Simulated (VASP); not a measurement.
# B (Cmcm) in VASP: single point with PBE

Aim: the single point of B with PBE.

Everything below comes from runs of VASP 6.6.1. Logs are shortened: lines on timing, memory, paths and dates and some standing lists are left out, and cuts for length are marked.

**1. The cell of the first run**

It takes space group Cmcm (No. 63, orthorhombic). The conventional cell has a = 2.925 Å, b = 3.456 Å, c = 5.467 Å, α = 90.00°, β = 90.00°, γ = 90.00°. Within 2.3 Å of B (site symmetry m) lie 9 B at 1.69 to 2.29 Å.

**2. Single point, PBE**

Input file INCAR:

```
ALGO     = Normal         # electronic algorithm
EDIFF    = 1E-6           # SCF threshold, eV
ENCUT    = 500            # plane-wave cutoff, eV
GGA      = PE             # functional
GGA_COMPAT= False        
ISIF     = 2              # what is computed and relaxed
ISMEAR   = 0              # smearing method
LASPH    = True           # aspherical terms in the spheres
LCHARG   = False          # write CHGCAR
LREAL    = False          # projectors in reciprocal space
LWAVE    = False          # write WAVECAR
NBANDS   = 14             # bands
NELM     = 120            # most SCF steps
PREC     = Accurate       # precision mode
SIGMA    = 0.1            # smearing width, eV
```

Input file KPOINTS:

```
k-points
0
Gamma
  20 20 8
```

Input file POSCAR:

```
B
1.0
    1.4624161824     -1.7280170075      0.0000000000
    1.4624161824      1.7280170075      0.0000000000
    0.0000000000      0.0000000000      5.4671926996
B
4
Direct
    0.2055374904      0.7944625096      0.0957155922
    0.7944625096      0.2055374904      0.5957155922
    0.2055374904      0.7944625096      0.4042844078
    0.7944625096      0.2055374904      0.9042844078
```

Potentials or basis: VASP PAW PBE potentials, release 64 (B).

Launch:

```
> cat potpaw_PBE.64/B/POTCAR > POTCAR
> mpirun -np 1 vasp_std > vasp.out
```

OUTCAR:

```text
EDIFF = 1E-6
   ENCUT = 500
   GGA = PE
   ISIF = 2
   ISMEAR = 0
   LASPH = True
   LREAL = False
   NELM = 120
   PREC = Accurate

 ion  position               nearest neighbor table
   1  0.206  0.794  0.096-   3 1.69   4 1.76   4 1.82   4 1.82
   2  0.794  0.206  0.596-   4 1.69   3 1.76   3 1.82   3 1.82
   3  0.206  0.794  0.404-   1 1.69   2 1.76   2 1.82   2 1.82
   4  0.794  0.206  0.904-   2 1.69   1 1.76   1 1.82   1 1.82

  LATTYP: Found a base centered orthorhombic cell.
 ALAT       =     2.9248323648
 B/A-ratio  =     1.1816178105
 C/A-ratio  =     1.8692328372

  Lattice vectors:

 A1 = (   1.4624161824,  -1.7280170075,   0.0000000000)
 A2 = (   1.4624161824,   1.7280170075,   0.0000000000)
 A3 = (   0.0000000000,   0.0000000000,   5.4671926996)

Analysis of symmetry for initial positions (statically):
=====================================================================
 Subroutine PRICEL returns:
 Original cell was already a primitive cell.

 Routine SETGRP: Setting up the symmetry group for a
 base centered orthorhombic supercell.

 Subroutine GETGRP returns: Found  8 space group operations
 (whereof  4 operations were pure point group operations)
 out of a pool of  8 trial point group operations.

The static configuration has the point symmetry C_2h.
 The point group associated with its full space group is D_2h.

Analysis of symmetry for dynamics (positions and initial velocities):
=====================================================================
 Subroutine PRICEL returns:
 Original cell was already a primitive cell.

 Routine SETGRP: Setting up the symmetry group for a
 base centered orthorhombic supercell.

 Subroutine GETGRP returns: Found  8 space group operations
 (whereof  4 operations were pure point group operations)
 out of a pool of  8 trial point group operations.

The dynamic configuration has the point symmetry C_2h.
 The point group associated with its full space group is D_2h.

 Subroutine INISYM returns: Found  8 space group operations
 (whereof  4 operations are pure point group operations),
 and found     1 'primitive' translations

----------------------------------------------------------------------------------------

                                     Primitive cell

  volume of cell :      27.6321

  direct lattice vectors                    reciprocal lattice vectors
     1.462416182 -1.728017008  0.000000000     0.341899937 -0.289349004  0.000000000
     1.462416182  1.728017008  0.000000000     0.341899937  0.289349004  0.000000000
     0.000000000  0.000000000  5.467192700     0.000000000  0.000000000  0.182909229

  length of vectors
     2.263780879  2.263780879  5.467192700     0.447904468  0.447904468  0.182909229

  position of ions in fractional coordinates (direct lattice)
     0.205537490  0.794462510  0.095715592
     0.794462510  0.205537490  0.595715592
     0.205537490  0.794462510  0.404284408
     0.794462510  0.205537490  0.904284408

  ion indices of the primitive-cell ions
   primitive index   ion index
                 1           1
                 2           2
                 3           3
                 4           4

----------------------------------------------------------------------------------------

 KPOINTS: k-points

Automatic generation of k-mesh.
 Grid dimensions read from file:
 generate k-points for:   20   20    8

 Generating k-lattice:

  Cartesian coordinates                     Fractional coordinates (reciprocal lattice)
     0.017094997 -0.014467450  0.000000000     0.050000000  0.000000000  0.000000000
     0.017094997  0.014467450  0.000000000     0.000000000  0.050000000  0.000000000
     0.000000000  0.000000000  0.022863654     0.000000000  0.000000000  0.125000000

  Length of vectors
     0.022395223  0.022395223  0.022863654

  Shift w.r.t. Gamma in fractional coordinates (k-lattice)
     0.000000000  0.000000000  0.000000000

 Subroutine IBZKPT returns following result:
 ===========================================

 Found    555 irreducible k-points:

 Following reciprocal coordinates:
            Coordinates               Weight
  0.000000  0.000000  0.000000      1.000000
  0.050000  0.000000  0.000000      4.000000
  0.100000  0.000000  0.000000      4.000000
  0.150000  0.000000  0.000000      4.000000
  0.200000  0.000000  0.000000      4.000000
  0.250000  0.000000  0.000000      4.000000
[... 16 lines left out ...]
 -0.400000  0.050000  0.000000      4.000000
 -0.350000  0.050000  0.000000      4.000000
 [... further k-points ...]
   k-points           NKPTS =    555   k-points in BZ     NKDIM =    555   number of bands    NBANDS=     14
   number of dos      NEDOS =    301   number of ions     NIONS =      4
   total plane-waves  NPLWV =  12960
   dimension x,y,z NGX =    18 NGY =   18 NGZ =   40
   dimension x,y,z NGXF=    36 NGYF=   36 NGZF=   80
   ions per type =               4
   NGX,Y,Z   is equivalent  to a cutoff of  13.22, 13.22, 12.16 a.u.
   NGXF,Y,Z  is equivalent  to a cutoff of  26.44, 26.44, 24.33 a.u.
 SYSTEM =  unknown system
   PREC   = accura    normal or accurate (medium, high low for compatibility)
   ISTART =      0    job   : 0-new  1-cont  2-samecut
   ICHARG =      2    charge: 1-file 2-atom 10-const
   ISPIN  =      1    spin polarized calculation?
   LNONCOLLINEAR =      F non collinear calculations
   LSORBIT =      F    spin-orbit coupling
   LASPH  =      T    aspherical Exc in radial PAW
   ENCUT  =  500.0 eV  36.75 Ry    6.06 a.u.   4.13  4.13  9.97*2*pi/ulx,y,z
   NELM   =    120;   NELMIN=  2; NELMDL= -5     # of ELM steps
   EDIFF  = 0.1E-05   stopping-criterion for ELM
   LREAL  =      F    real-space projection
   EDIFFG = 0.1E-04   stopping-criterion for IOM
   NSW    =      0    number of steps for IOM
   IBRION =     -1    ionic relax: 0-MD 1-quasi-New 2-CG
   NFREE  =      0    steps in history (QN), initial steepest desc. (CG)
   ISIF   =      2    stress and relaxation
   ISYM   =      2    0-nonsym 1-usesym 2-fastsym
   POTIM  = 0.5000    time-step for ionic-motion
   TEBEG  =    0.0;   TEEND  =   0.0 temperature during run
   PSTRESS=    0.0 pullay stress
   NELECT =      12.0000    total number of electrons
   NUPDOWN=      -1.0000    fix difference up-down
   EMIN   =  10.00;   EMAX   =-10.00  energy-range for DOS
   EFERMI =   0.00;   METHOD = LEGACY
   ISMEAR =     0;   SIGMA  =   0.10  broadening in eV -4-tet -1-fermi 0-gaus
   EFERMI_NEDOS =   21; number of points for ismear=-14 and -15
   IALGO  =     38    algorithm
   IMIX   =      4    mixing-type and parameters
     AMIX     =   0.40;   BMIX     =  1.00
     AMIX_MAG =   1.60;   BMIX_MAG =  1.00
  volume/ion in A,a.u.               =       6.91        46.62
  Fermi-wavevector in a.u.,A,eV,Ry     =   1.239740  2.342770 20.911563  1.536957
  Thomas-Fermi vector in A             =   2.374211
   LORBIT       =      0    0 simple, 1 ext, 2 COOP (PROOUT), +10 PAW based schemes
   GGA     = PE    functional components
   LHFCALC =     F    Hartree Fock is set to
   AEXX    =    0.0000 exact exchange contribution
   IVDW    =     0    specifies the selected vdW correction
   LEPSILON=     F    determine dielectric tensor
   LRPA    =     F    only Hartree local field effects (RPA)
 non-spin polarized calculation
 Gauss-broadening in eV      SIGMA  =   0.10
  energy-cutoff  :      500.00
  volume of cell :       27.63
 maximum number of plane-waves:       722
 NGX is ok and might be reduce to    18

 number of electron      12.0000000 magnetization

 Free energy of the ion-electron system (eV)
  ---------------------------------------------------
  ext. energy  EPLUGINS =         0.00000000
  ---------------------------------------------------
  free energy    TOTEN  =       -24.55255612 eV

  energy without entropy =      -24.55056027  energy(sigma->0) =      -24.55155819

 E-fermi :   6.9939     XC(G=0): -12.0876

 val. band max:        6.9913229513   @ k =  -0.2000   0.1000   0.3750
 cond. band min:       7.0083267824   @ k =   0.4500   0.2500   0.0000
 fundamental gap:      0.0170038311
 Fermi energy:         6.9939471556

 k-point     1 :       0.0000    0.0000    0.0000
  band No.  band energies     occupation
      1      -8.9589      2.00000
      2      -6.0668      2.00000
      3      -3.7522      2.00000
      4       3.9686      2.00000
      5      10.3802      0.00000
      6      10.7806      0.00000
      7      12.3243      0.00000
      8      12.6375      0.00000
      9      14.6143      0.00000
     10      16.7015      0.00000
     11      17.1752      0.00000
     12      20.7274      0.00000
     13      20.9207      0.00000
     14      22.5826      0.00000

 k-point     2 :       0.0500    0.0000    0.0000
  band No.  band energies     occupation
      1      -8.8987      2.00000
      2      -6.0092      2.00000
      3      -3.6914      2.00000
      4       4.0080      2.00000
      5      10.1200      0.00000
      6      10.6865      0.00000
      7      12.0572      0.00000
      8      12.5551      0.00000
      9      14.4091      0.00000
     10      16.7328      0.00000
     11      17.0793      0.00000
     12      20.7274      0.00000
     13      21.1917      0.00000
     14      22.7989      0.00000

 k-point     3 :       0.1000    0.0000    0.0000
  band No.  band energies     occupation
      1      -8.7180      2.00000
      2      -5.8365      2.00000
      3      -3.5094      2.00000
      4       4.1206      2.00000
      5       9.1784      0.00000
      6      10.2556      0.00000
      7      11.7609      0.00000
      8      12.3684      0.00000
      9      14.1239      0.00000
     10      16.2526      0.00000
     11      17.1028      0.00000
     12      20.6978      0.00000
     13      21.7170      0.00000
     14      23.3072      0.00000

 k-point     4 :       0.1500    0.0000    0.0000
  band No.  band energies     occupation
      1      -8.4168      2.00000
      2      -5.5487      2.00000
      3      -3.2075      2.00000
      4       4.2872      2.00000
      5       7.7062      0.00000
      6       9.2807      0.00000
      7      11.7388      0.00000
      8      12.3357      0.00000
      9      14.0670      0.00000
     10      15.2204      0.00000
     11      17.2397      0.00000
     12      20.6379      0.00000
     13      22.0160      0.00000
     14      23.4454      0.00000

 k-point     5 :       0.2000    0.0000    0.0000
  band No.  band energies     occupation
      1      -7.9954      2.00000
      2      -5.1461      2.00000
      3      -2.7881      2.00000
      4       4.4662      2.00000
      5       6.0512      2.00000
      6       7.9328      0.00000
      7      11.8639      0.00000
      8      12.5420      0.00000
      9      14.0178      0.00000
     10      14.1804      0.00000
     11      17.3726      0.00000
[... 276 lines left out ...]
 k-point    22 :      -0.4500    0.0500    0.0000
  band No.  band energies     occupation
      1      -4.2173      2.00000
      2      -1.5558      2.00000
      3      -1.4412      2.00000
      4       0.7835      2.00000
      5       1.1353      2.00000
      6       3.0893      2.00000
      7      11.6186      0.00000
      8      13.0717      0.00000
      9      14.4490      0.00000
     10      15.6242      0.00000
     11      16.2759      0.00000
     12      17.3633      0.00000
     13      17.4476      0.00000
     14      20.3736      0.00000

 k-point    23 :      -0.4000    0.0500    0.0000
  band No.  band energies     occupation
      1      -5.2100      2.00000
      2      -2.4912      2.00000
      3      -0.3189      2.00000
      4       0.1558      2.00000
      5       2.4104      2.00000
      6       3.8657      2.00000
      7      11.4666      0.00000
      8      13.1188      0.00000
      9      14.1457      0.00000
     10      15.9065      0.00000
     11      16.4340      0.00000
     12      17.4694      0.00000
     13      18.4290      0.00000
     14      20.0759      0.00000

 k-point    24 :      -0.3500    0.0500    0.0000
  band No.  band energies     occupation
      1      -6.0891      2.00000
      2      -3.3262      2.00000
      3      -0.9503      2.00000
      4       1.4424      2.00000
      5       3.7829      2.00000
      6       4.4237      2.00000
      7      11.5660      0.00000
      8      13.0416      0.00000
      9      13.6649      0.00000
     10      15.6483      0.00000
     11      16.8979      0.00000
     12      18.2533      0.00000
     13      19.3186      0.00000
     14      20.0086      0.00000

 [... further k-points ...]

------------------------ aborting loop because EDIFF is reached ----------------------------------------

  FORCE on cell =-STRESS in cart. coord.  units (eV):
  Direction    XX          YY          ZZ          XY          YZ          ZX
  --------------------------------------------------------------------------------------
  -------------------------------------------------------------------------------------
  Total        0.0050887     -0.0062681      0.0139531      0.0000000      0.0000000      0.0000000
  in kB        0.2950586     -0.3634403      0.8090385      0.0000000      0.0000000      0.0000000
  external PRESSURE =       0.2468856 kB  Pullay stress =       0.0000000 kB

 VOLUME and BASIS-vectors are now :
 -----------------------------------------------------------------------------
  energy-cutoff  :      500.00
  volume of cell :       27.63
      direct lattice vectors                 reciprocal lattice vectors
     1.462416182 -1.728017008  0.000000000     0.341899937 -0.289349004  0.000000000
     1.462416182  1.728017008  0.000000000     0.341899937  0.289349004  0.000000000
     0.000000000  0.000000000  5.467192700     0.000000000  0.000000000  0.182909229

 POSITION                                       TOTAL-FORCE (eV/Angst)
 -----------------------------------------------------------------------------------
      1.46242      1.01767      0.52330         0.000000     -0.003175      0.001758
      1.46242     -1.01767      3.25689         0.000000      0.003175      0.001758
      1.46242      1.01767      2.21030         0.000000     -0.003175     -0.001758
      1.46242     -1.01767      4.94390         0.000000      0.003175     -0.001758
 -----------------------------------------------------------------------------------
    total drift:                               -0.000000      0.000000      0.000000

  FREE ENERGIE OF THE ION-ELECTRON SYSTEM (eV)
  ---------------------------------------------------
  free  energy   TOTEN  =       -24.5525561226 eV

  energy  without entropy=      -24.5505602658  energy(sigma->0) =      -24.55155819
```

It took 3 min on 1 thread of Intel Xeon 8481C, shared host; peak memory 0.25 GiB.

Results:

```yaml
Free_energy: -24.5526 eV
Pressure: 0.0 GPa
Largest_force: 0.004 eV/Å
Band_gap_on_the_k_mesh: zero (bands 6 and 7 overlap by 7.52 eV)
```

Forces in eV/Å, atoms in the order of the input:
```
B    0.000 -0.003  0.002
B    0.000  0.003  0.002
B    0.000 -0.003 -0.002
B    0.000  0.003 -0.002
```

Stress tensor (GPa, compression positive):
```
 0.03  0.00  0.00
 0.00 -0.04  0.00
 0.00  0.00  0.08
```

Levels at points of the mesh, in eV from the Fermi level:
| k point | band 2 | band 3 | band 4 | band 5 | band 6 | band 7 | band 8 | band 9 | band 10 | band 11 |
| --- | --- | --- | --- | --- | --- | --- | --- | --- | --- | --- |
| (0.00, 0.00, 0.00) | -13.06 | -10.75 | -3.03 | 3.39 | 3.79 | 5.33 | 5.64 | 7.62 | 9.71 | 10.18 |
| (0.50, 0.00, 0.00) | -9.74 | -7.65 | -7.01 | -5.50 | -4.72 | 4.75 | 6.26 | 7.97 | 8.24 | 9.49 |
| (0.50, 0.50, 0.00) | -4.77 | -4.56 | -4.41 | -2.04 | -2.03 | -1.87 | -1.03 | 2.80 | 2.97 | 3.61 |
| (0.00, 0.00, 0.50) | -15.02 | -7.07 | -7.07 | 4.25 | 4.25 | 6.03 | 6.03 | 9.32 | 9.32 | 11.89 |
| (0.50, 0.00, 0.50) | -9.40 | -8.69 | -8.69 | -3.69 | -3.69 | 3.72 | 3.72 | 6.94 | 6.94 | 12.19 |
| (0.50, 0.50, 0.50) | -6.46 | -3.60 | -3.60 | -3.57 | -3.57 | -0.55 | -0.55 | 3.35 | 3.35 | 5.88 |
